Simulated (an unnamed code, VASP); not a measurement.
## B2O: VASP beside the unnamed code

File INCAR:

```
SYSTEM = B2O
  ALGO = Fast
  EDIFF = 1E-6
  ENCUT = 520
  GGA = PE
  ISIF = 2
  ISMEAR = 0
  IVDW = 12
  LASPH = .TRUE.
  LCHARG = .TRUE.
  LELF = .TRUE.
  LREAL = .FALSE.
  LVHAR = .TRUE.
  LWAVE = .FALSE.
  NBANDS = 21
  NELM = 100
  PREC = Accurate
  SIGMA = 0.15
```

The input KPOINTS:

```
k-points
0
G
  21 21 6
  0 0 0
```

Contents of POSCAR:

```
B2O
1.0
    2.5091471888      0.0000000000      0.0000000000
   -1.2545735944      2.1729852073      0.0000000000
    0.0000000000      0.0000000000      9.1634055335
B O
4 2
Direct
    0.0000000000      0.0000000000      0.4099026039
    0.0000000000      0.0000000000      0.5900973961
    0.6666666667      0.3333333333      0.0293462865
    0.3333333333      0.6666666667      0.9706537135
    0.6666666667      0.3333333333      0.3525784977
    0.3333333333      0.6666666667      0.6474215023
```

Input for the unnamed code:

```yaml
crystal:
  lattice:
    - [2.5091471888, 0.0, 0.0]
    - [-1.2545735944, 2.1729852073, 0.0]
    - [0.0, 0.0, 9.1634055335]
  atoms:
    - { symbol: B, position: [0.0, 0.0, 0.4099026039] }
    - { symbol: B, position: [0.0, 0.0, 0.5900973961] }
    - { symbol: B, position: [0.6666666667, 0.3333333333, 0.0293462865] }
    - { symbol: B, position: [0.3333333333, 0.6666666667, 0.9706537135] }
    - { symbol: O, position: [0.6666666667, 0.3333333333, 0.3525784977] }
    - { symbol: O, position: [0.3333333333, 0.6666666667, 0.6474215023] }
basis:
  ecutwfc: 520.0
kpoints:
  mp_grid: { grid: [21, 21, 6] }
hamiltonian:
  xc: pbe
  dispersion: d3bj
scf:
  occupations: { method: gaussian, width: 0.15 }
output:
  forces: true
  stress: true
  eigenvalues: true
  write_density: true
  write_potential: true
  elf: true
  volumetric_format: npy
```

Alike in both runs: task single point; functional PBE; dispersion D3(BJ); k mesh 21 × 21 × 6; occupations gaussian, width 0.15 eV; no spin polarisation.

|  | VASP | unnamed code |
| --- | --- | --- |
| version | VASP 6.6.1 | unnamed code |
| potentials or method | VASP PAW PBE potentials, release 64 (B, O) | scalar-relativistic, plane waves, PAW |
| plane-wave cutoff (eV) | 520 | 520 |
| valence electrons in the cell | 24 | 24 |

|  | VASP | unnamed code | unnamed code less VASP |
| --- | --- | --- | --- |
| gap on the k mesh at the Fermi level (eV) | none | none | - |
| pressure (GPa) | 14.4 | 14.1 | -0.35 |
| traceless stress, the component that is largest in VASP (GPa) | 0.74 | 1.25 | +0.519 |
| rms of the force components (eV/Å) | 0.484 | 0.479 | -0.0049 |

Atom by atom the forces differ by 0.009 eV/Å (rms over components). A gap of «none» marks a metal or a gap that the smearing closes.

Cost of the runs:

|  | VASP | unnamed code |
| --- | --- | --- |
| wall time | not given | 12 s |
| run on | 1 core | 2 threads |
| processor | virtual AMD Turin | Arm Neoverse V1 |
| launch command | `mpirun -np 1 vasp_std > vasp.out` | `dft run input.yaml --threads 2 --pin off --max-ram 4096MiB --backend cpu --events-out ev --progress --plain --runs-dir out` |

Each time is that of a single run on a shared host, so it is rough. A run may also have computed things that aren't shown. The unnamed code was a development build.
